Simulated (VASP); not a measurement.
# BiSb in VASP: further runs

The runs below take BiSb through single point, with PBE+D3(BJ).

All numbers are computed with VASP 6.6.1; they aren't measurements. Logs are shortened: lines on timing, memory, paths and dates and some standing lists are left out, and cuts for length are marked.

## Step 1: The cell of the first run

The cell holds a slab with vacuum, 2 atoms: a = 4.190 Å, b = 4.190 Å, c = 28.000 Å, α = 90.00°, β = 90.00°, γ = 120.00°.

## Step 2: Single point, PBE+D3(BJ)

The input, INCAR:

```
PREC     = Accurate       # precision mode
ENCUT    = 400            # plane-wave cutoff, eV
EDIFF    = 1E-6           # SCF threshold, eV
ISMEAR   = 0              # smearing method
SIGMA    = 0.02           # smearing width, eV
LREAL    = False          # projectors in reciprocal space
LASPH    = True           # aspherical terms in the spheres
NELM     = 120            # most SCF steps
ALGO     = Normal         # electronic algorithm
ISIF     = 2              # what is computed and relaxed
LWAVE    = False          # write WAVECAR
LCHARG   = True           # write CHGCAR
LDIPOL   = True         
IDIPOL   = 3            
DIPOL    = 0.5 0.5 0.500
GGA      = PE             # functional
IVDW     = 12             # dispersion correction
LELF     = True           # ELF
LVHAR    = True         
LVACPOTAV= True         
NBANDS   = 17             # bands
GGA_COMPAT= False        
NELMDL   = -8
```

The input, KPOINTS:

```
regular mesh
0
Gamma
  9 9 1
```

The input, POSCAR:

```
BiSb
1.0
    4.1900000000      0.0000000000      0.0000000000
   -2.0950000000      3.6286464419      0.0000000000
    0.0000000000      0.0000000000     28.0000000000
Sb Bi
1 1
Direct
    0.3333333333      0.6666666667      0.5454821429
    0.6666666667      0.3333333333      0.4545178571
```

Potentials or basis: VASP PAW PBE potentials, release 64 (Sb, Bi_d).

On the command line:

```
> cat potpaw_PBE.64/Sb/POTCAR potpaw_PBE.64/Bi_d/POTCAR > POTCAR
> mpirun -np 1 vasp_std > vasp.out
```

OUTCAR:

```text
PREC = Accurate
   ENCUT = 400
   EDIFF = 1E-6
   ISMEAR = 0
   LREAL = False
   LASPH = True
   NELM = 120
   ISIF = 2
   GGA = PE
   IVDW = 12
   NELMDL = -8
 IVDW          = 12

 ion  position               nearest neighbor table
   1  0.333  0.667  0.545-   2 3.51   2 3.51   2 3.51
   2  0.667  0.333  0.455-   1 3.51   1 3.51   1 3.51

  LATTYP: Found a hexagonal cell.
 ALAT       =     4.1900000000
 C/A-ratio  =     6.6825775656

  Lattice vectors:

 A1 = (   4.1900000000,   0.0000000000,   0.0000000000)
 A2 = (  -2.0950000000,   3.6286464419,   0.0000000000)
 A3 = (   0.0000000000,   0.0000000000,  28.0000000000)

Analysis of symmetry for initial positions (statically):
=====================================================================
 Subroutine PRICEL returns:
 Original cell was already a primitive cell.

 Routine SETGRP: Setting up the symmetry group for a
 hexagonal supercell.

 Subroutine GETGRP returns: Found  6 space group operations
 (whereof  6 operations were pure point group operations)
 out of a pool of 24 trial point group operations.

The static configuration has the point symmetry C_3v.

Analysis of symmetry for dynamics (positions and initial velocities):
=====================================================================
 Subroutine PRICEL returns:
 Original cell was already a primitive cell.

 Routine SETGRP: Setting up the symmetry group for a
 hexagonal supercell.

 Subroutine GETGRP returns: Found  6 space group operations
 (whereof  6 operations were pure point group operations)
 out of a pool of 24 trial point group operations.

The dynamic configuration has the point symmetry C_3v.

 Subroutine INISYM returns: Found  6 space group operations
 (whereof  6 operations are pure point group operations),
 and found     1 'primitive' translations

----------------------------------------------------------------------------------------

                                     Primitive cell

  volume of cell :     425.7128

  direct lattice vectors                    reciprocal lattice vectors
     4.190000000  0.000000000  0.000000000     0.238663484  0.137792427  0.000000000
    -2.095000000  3.628646442  0.000000000     0.000000000  0.275584854  0.000000000
     0.000000000  0.000000000 28.000000000     0.000000000  0.000000000  0.035714286

  length of vectors
     4.190000000  4.190000000 28.000000000     0.275584854  0.275584854  0.035714286

  position of ions in fractional coordinates (direct lattice)
     0.333333333  0.666666667  0.545482143
[... 64 lines left out ...]
   NELM   =    120;   NELMIN=  2; NELMDL= -8     # of ELM steps
   EDIFF  = 0.1E-05   stopping-criterion for ELM
   LREAL  =      F    real-space projection
[... 7 lines left out ...]
   TEBEG  =    0.0;   TEEND  =   0.0 temperature during run
   PSTRESS=    0.0 pullay stress
   NELECT =      20.0000    total number of electrons
   NUPDOWN=      -1.0000    fix difference up-down
   EMIN   =  10.00;   EMAX   =-10.00  energy-range for DOS
   EFERMI =   0.00;   METHOD = LEGACY
   ISMEAR =     0;   SIGMA  =   0.02  broadening in eV -4-tet -1-fermi 0-gaus
   EFERMI_NEDOS =   21; number of points for ismear=-14 and -15
   IALGO  =     38    algorithm
   IMIX   =      4    mixing-type and parameters
     AMIX     =   0.40;   BMIX     =  1.00
     AMIX_MAG =   1.60;   BMIX_MAG =  1.00
  volume/ion in A,a.u.               =     212.86      1436.43
  Fermi-wavevector in a.u.,A,eV,Ry     =   0.590717  1.116293  4.747702  0.348946
  Thomas-Fermi vector in A             =   1.638866
   LORBIT       =      0    0 simple, 1 ext, 2 COOP (PROOUT), +10 PAW based schemes
   GGA     = PE    functional components
   LHFCALC =     F    Hartree Fock is set to
   AEXX    =    0.0000 exact exchange contribution
   IVDW    =    12    specifies the selected vdW correction
   LEPSILON=     F    determine dielectric tensor
   LRPA    =     F    only Hartree local field effects (RPA)
 non-spin polarized calculation
 Gauss-broadening in eV      SIGMA  =   0.02
  energy-cutoff  :      400.00
  volume of cell :      425.71
 maximum number of plane-waves:      7779
 NGX is ok and might be reduce to    28
   NGX = 13   NGY = 13   NGZ = 91

 dipolmoment           0.000000      0.000000     -0.000004 electrons x Angstroem

 number of electron      20.0000011 magnetization

 dipolmoment           0.000000      0.000000      0.030447 electrons x Angstroem

 Free energy of the ion-electron system (eV)
  ---------------------------------------------------
  ext. energy  EPLUGINS =         0.00000000
  ---------------------------------------------------
  free energy    TOTEN  =        -6.20545769 eV

  energy without entropy =       -6.20328795  energy(sigma->0) =       -6.20437282

 E-fermi :  -2.3174     XC(G=0):  -2.1724

 val. band max:       -2.3204845166   @ k =   0.3333   0.2222   0.0000
 cond. band min:      -2.2564750821   @ k =   0.4444   0.0000   0.0000
 fundamental gap:      0.0640094345
 Fermi energy:        -2.3173784831

 k-point     1 :       0.0000    0.0000    0.0000
  band No.  band energies     occupation
      1     -25.3031      2.00000
      2     -25.2912      2.00000
      3     -25.2912      2.00000
      4     -25.2878      2.00000
      5     -25.2878      2.00000
      6     -13.4990      2.00000
[... 217 lines left out ...]
      4     -25.2802      2.00000
      5     -25.2796      2.00000
      6     -12.4682      2.00000
[... 9 lines left out ...]
     16       4.0057      0.00000
     17       4.3678      0.00000

------------------------ aborting loop because EDIFF is reached ----------------------------------------

 Edisp (eV)   -0.45702

 E8    (eV) :    -0.2345

  FORCE on cell =-STRESS in cart. coord.  units (eV):
  Direction    XX          YY          ZZ          XY          YZ          ZX
  --------------------------------------------------------------------------------------
  -------------------------------------------------------------------------------------
  Total      -3.84641    -3.84641    -5.95984     0.00000    -0.00000    -0.00000
  in kB     -14.47602   -14.47602   -22.42994     0.00000    -0.00000    -0.00000
  external pressure =      -17.13 kB  Pullay stress =        0.00 kB

 VOLUME and BASIS-vectors are now :
 -----------------------------------------------------------------------------
  energy-cutoff  :      400.00
  volume of cell :      425.71
      direct lattice vectors                 reciprocal lattice vectors
     4.190000000  0.000000000  0.000000000     0.238663484  0.137792427  0.000000000
    -2.095000000  3.628646442  0.000000000     0.000000000  0.275584854  0.000000000
     0.000000000  0.000000000 28.000000000     0.000000000  0.000000000  0.035714286

 POSITION                                       TOTAL-FORCE (eV/Angst)
 -----------------------------------------------------------------------------------
     -0.00000      2.41910     15.27350        -0.000000      0.000000     -2.329066
      2.09500      1.20955     12.72650         0.000000     -0.000000      2.329066
 -----------------------------------------------------------------------------------
    total drift:                                0.000000     -0.000000     -0.000413

  FREE ENERGIE OF THE ION-ELECTRON SYSTEM (eV)
  ---------------------------------------------------
  free  energy   TOTEN  =        -6.6624748110 eV

  energy  without entropy=       -6.6603050763  energy(sigma->0) =       -6.66138994

 vacuum level on the upper side and lower side of the slab         1.810         1.447
```

stdout:

```text
POSCAR found type information on POSCAR SbBi
 POSCAR found :  2 types and       2 ions
 scaLAPACK will be used
 LDA part: xc-table for (Slater+PW92), standard interpolation
 POSCAR, INCAR and KPOINTS ok, starting setup
 FFT: planning ... GRIDC
 FFT: planning ... GRID_SOFT
 FFT: planning ... GRID
 WAVECAR not read
 entering main loop
 -----------------------------------------------------------------------------
|                                                                             |
|           W    W    AA    RRRRR   N    N  II  N    N   GGGG   !!!           |
|           W    W   A  A   R    R  NN   N  II  NN   N  G    G  !!!           |
|           W    W  A    A  R    R  N N  N  II  N N  N  G       !!!           |
|           W WW W  AAAAAA  RRRRR   N  N N  II  N  N N  G  GGG   !            |
|           WW  WW  A    A  R   R   N   NN  II  N   NN  G    G                |
|           W    W  A    A  R    R  N    N  II  N    N   GGGG   !!!           |
|                                                                             |
|     Did not find any points to average over, which means that no vacuum     |
|     field-free region was found. Please increase the size of  your cell     |
|     in the dimension of the dipole correction to obtain accurate            |
|     workfunction values.                                                    |
|                                                                             |
 -----------------------------------------------------------------------------
```

Wall time 3.5 min (1 thread of Intel Xeon 8481C, shared host); peak memory 0.38 GiB.

Results:

```
Free energy                : -6.6625 eV
Largest force              : 2.329 eV/Å
Band gap on the k mesh     : zero (bands 10 and 11 overlap by 1.34 eV)
Dispersion energy per atom : -0.229 eV
```

Forces on the atoms (eV/Å):
```
Sb   0.000  0.000 -2.329
Bi   0.000  0.000  2.329
```

Levels at points of the mesh, in eV from the Fermi level:
| k point | band 8 | band 9 | band 10 | band 11 | band 12 | band 13 |
| --- | --- | --- | --- | --- | --- | --- |
| (0.00, 0.00, 0.00) | -2.11 | 0.76 | 0.99 | 0.99 | 2.12 | 2.12 |

Caveat: spin-orbit coupling is left out, which moves the levels of the heavy elements.

## Step 3: Single point, PBE+D3(BJ)

This run uses another cell than the first one.

The input, INCAR:

```
PREC     = Accurate       # precision mode
ENCUT    = 400            # plane-wave cutoff, eV
EDIFF    = 1E-6           # SCF threshold, eV
ISMEAR   = 0              # smearing method
SIGMA    = 0.02           # smearing width, eV
LREAL    = F              # projectors in reciprocal space
LASPH    = T              # aspherical terms in the spheres
NELM     = 120            # most SCF steps
ALGO     = Normal         # electronic algorithm
ISIF     = 2              # what is computed and relaxed
LWAVE    = F              # write WAVECAR
LCHARG   = F              # write CHGCAR
LDIPOL   = T            
IDIPOL   = 3            
DIPOL    = 0.5 0.5 0.500
GGA      = PE             # functional
IVDW     = 12             # dispersion correction
NBANDS   = 17             # bands
GGA_COMPAT= F            
NELMDL   = -8
```

KPOINTS is that of step 2.

The input, POSCAR:

```
BiSb
1.0
    4.2700000000      0.0000000000      0.0000000000
   -2.1350000000      3.6979284742      0.0000000000
    0.0000000000      0.0000000000     28.0000000000
Sb Bi
1 1
Direct
    0.3333333333      0.6666666667      0.5325000000
    0.6666666667      0.3333333333      0.4675000000
```

Potentials or basis: VASP PAW PBE potentials, release 64 (Sb, Bi_d).

On the command line:

```
> cat potpaw_PBE.64/Sb/POTCAR potpaw_PBE.64/Bi_d/POTCAR > POTCAR
> mpirun -np 1 vasp_std > vasp.out
```

Run time: 2 min. Hardware: 1 thread of Intel Xeon 8481C, shared host; peak memory 0.39 GiB.

The run converged. Its results:

```yaml
Free_energy: -8.1616 eV
Largest_force: 1.117 eV/Å
Band_gap_on_the_k_mesh: 0.80 eV (least direct gap 0.85 eV)
Dispersion_energy_per_atom: -0.218 eV
```

Forces in eV/Å, atoms in the order of the input:
```
Sb   0.000  0.000 -1.117
Bi   0.000  0.000  1.117
```

Levels at points of the mesh, in eV from the valence-band top:
```
           k point  band 7  band 8  band 9  band 10  band 11  band 12  band 13  band 14
(0.00, 0.00, 0.00)   -7.65   -1.11    0.00     0.00     0.85     2.37     2.37     3.55
```

Caveat: spin-orbit coupling is left out, which moves the levels of the heavy elements.

## Step 4: Single point, PBE+D3(BJ)

This run uses another cell than the first one.

The input, INCAR:

```
SYSTEM = BiSb
PREC = Accurate
ENCUT = 400
EDIFF = 1E-6
ISMEAR = 0
SIGMA = 0.02
LREAL = .FALSE.
LASPH = .TRUE.
NELM = 120
ALGO = Normal
ISIF = 2
LWAVE = .FALSE.
LCHARG = .TRUE.
LDIPOL = .TRUE.
IDIPOL = 3
DIPOL = 0.5 0.5 0.500
GGA = PE
IVDW = 12
LELF = .TRUE.
LVHAR = .TRUE.
LVACPOTAV = .TRUE.
NBANDS = 17
GGA_COMPAT = .FALSE.
NELMDL = -8
```

The input, KPOINTS:

```
regular mesh
0
G
  9 9 1
  0 0 0
```

The input, POSCAR:

```
BiSb
1.0
    3.8670000000      0.0000000000      0.0000000000
   -1.9335000000      3.3489202364      0.0000000000
    0.0000000000      0.0000000000     28.0000000000
Sb Bi
1 1
Direct
    0.3333333333      0.6666666667      0.5195000000
    0.6666666667      0.3333333333      0.4805000000
```

Potentials or basis: VASP PAW PBE potentials, release 64 (Sb, Bi_d).

On the command line:

```
> cat potpaw_PBE.64/Sb/POTCAR potpaw_PBE.64/Bi_d/POTCAR > POTCAR
> mpirun -np 1 vasp_std > vasp.out
```

OUTCAR:

```text
SYSTEM = BiSb
   PREC = Accurate
   ENCUT = 400
   EDIFF = 1E-6
   ISMEAR = 0
   LREAL = .FALSE.
   LASPH = .TRUE.
   NELM = 120
   ISIF = 2
   GGA = PE
   IVDW = 12
   NELMDL = -8
 IVDW          = 12

 ion  position               nearest neighbor table
   1  0.333  0.667  0.520-   2 2.49   2 2.49   2 2.49
   2  0.667  0.333  0.480-   1 2.49   1 2.49   1 2.49

  LATTYP: Found a hexagonal cell.
 ALAT       =     3.8670000000
 C/A-ratio  =     7.2407551073

  Lattice vectors:

 A1 = (   3.8670000000,   0.0000000000,   0.0000000000)
[... 418 lines left out ...]
 Edisp (eV)   -0.55865

 E8    (eV) :    -0.2859

  FORCE on cell =-STRESS in cart. coord.  units (eV):
  Direction    XX          YY          ZZ          XY          YZ          ZX
  --------------------------------------------------------------------------------------
  -------------------------------------------------------------------------------------
  Total      16.91471    16.91471    10.36819     0.00000     0.00000     0.00000
  in kB      74.73743    74.73743    45.81171     0.00000     0.00000     0.00000
  external pressure =       65.10 kB  Pullay stress =        0.00 kB

 VOLUME and BASIS-vectors are now :
 -----------------------------------------------------------------------------
  energy-cutoff  :      400.00
  volume of cell :      362.61
      direct lattice vectors                 reciprocal lattice vectors
     3.867000000  0.000000000  0.000000000     0.258598397  0.149301854  0.000000000
    -1.933500000  3.348920236  0.000000000     0.000000000  0.298603708  0.000000000
     0.000000000  0.000000000 28.000000000     0.000000000  0.000000000  0.035714286

 POSITION                                       TOTAL-FORCE (eV/Angst)
 -----------------------------------------------------------------------------------
     -0.00000      2.23261     14.54600         0.000000      0.000000      9.519165
      1.93350      1.11631     13.45400        -0.000000     -0.000000     -9.519165
 -----------------------------------------------------------------------------------
    total drift:                               -0.000000     -0.000000      0.000291

  FREE ENERGIE OF THE ION-ELECTRON SYSTEM (eV)
  ---------------------------------------------------
  free  energy   TOTEN  =        -4.6087095620 eV

  energy  without entropy=       -4.6087095602  energy(sigma->0) =       -4.60870956

 vacuum level on the upper side and lower side of the slab         2.369         1.787
```

Run time: 1.9 min. Hardware: 1 thread of Intel Xeon (Emerald Rapids), shared host; peak memory 0.4 GiB.

Results:

```yaml
Free_energy: -4.6087 eV
Largest_force: 9.519 eV/Å
Band_gap_on_the_k_mesh: 0.14 eV (least direct gap 0.27 eV)
Dispersion_energy_per_atom: -0.279 eV
```

Forces on the atoms (eV/Å):
```
Sb   0.000  0.000  9.519
Bi   0.000  0.000 -9.519
```

Caveat: spin-orbit coupling is left out, which moves the levels of the heavy elements.

## Step 5: Single point, PBE+D3(BJ)

This run uses another cell than the first one.

The input, INCAR:

```
SYSTEM = BiSb
ALGO     = Normal         ! electronic algorithm
DIPOL    = 0.5 0.5 0.500
EDIFF    = 1E-6           ! SCF threshold, eV
ENCUT    = 400            ! plane-wave cutoff, eV
GGA      = PE             ! functional
GGA_COMPAT= .FALSE.      
IDIPOL   = 3            
ISIF     = 2              ! what is computed and relaxed
ISMEAR   = 0              ! smearing method
IVDW     = 12             ! dispersion correction
LASPH    = .TRUE.         ! aspherical terms in the spheres
LCHARG   = .FALSE.        ! write CHGCAR
LDIPOL   = .TRUE.       
LREAL    = .FALSE.        ! projectors in reciprocal space
LWAVE    = .FALSE.        ! write WAVECAR
NBANDS   = 17             ! bands
NELM     = 120            ! most SCF steps
NELMDL   = -8           
PREC     = Accurate       ! precision mode
SIGMA    = 0.02           ! smearing width, eV
```

The input, KPOINTS:

```
k-points
0
G
  9 9 1
  0 0 0
```

The input, POSCAR:

```
BiSb
1.0
    4.0280000000      0.0000000000      0.0000000000
   -2.0140000000      3.4883503264      0.0000000000
    0.0000000000      0.0000000000     28.0000000000
Sb Bi
1 1
Direct
    0.3333333333      0.6666666667      0.5260000000
    0.6666666667      0.3333333333      0.4740000000
```

On the command line:

```
> cat potpaw_PBE.64/Sb/POTCAR potpaw_PBE.64/Bi_d/POTCAR > POTCAR
> mpirun -np 1 vasp_std > vasp.out
```

It took 2 min on 1 thread of Intel Xeon 8481C, shared host; peak memory 0.41 GiB.

It converged, with:

* Free energy: -7.7338 eV
* Largest force: 3.300 eV/Å
* Band gap on the k mesh: 1.32 eV
* Dispersion energy per atom: -0.252 eV

Forces in eV/Å, atoms in the order of the input:
```
Sb   0.000  0.000  3.300
Bi   0.000  0.000 -3.300
```

Levels at points of the mesh, in eV from the valence-band top:
```csv
k point,band 8,band 9,band 10,band 11,band 12,band 13
"(0.00, 0.00, 0.00)",-0.13,0.00,0.00,1.32,3.27,3.27
```

Caveat: spin-orbit coupling is left out, which moves the levels of the heavy elements.

(Continued in part 2 of 2.)

The gap in the log of VASP goes by the Fermi energy; the results here count the filled bands.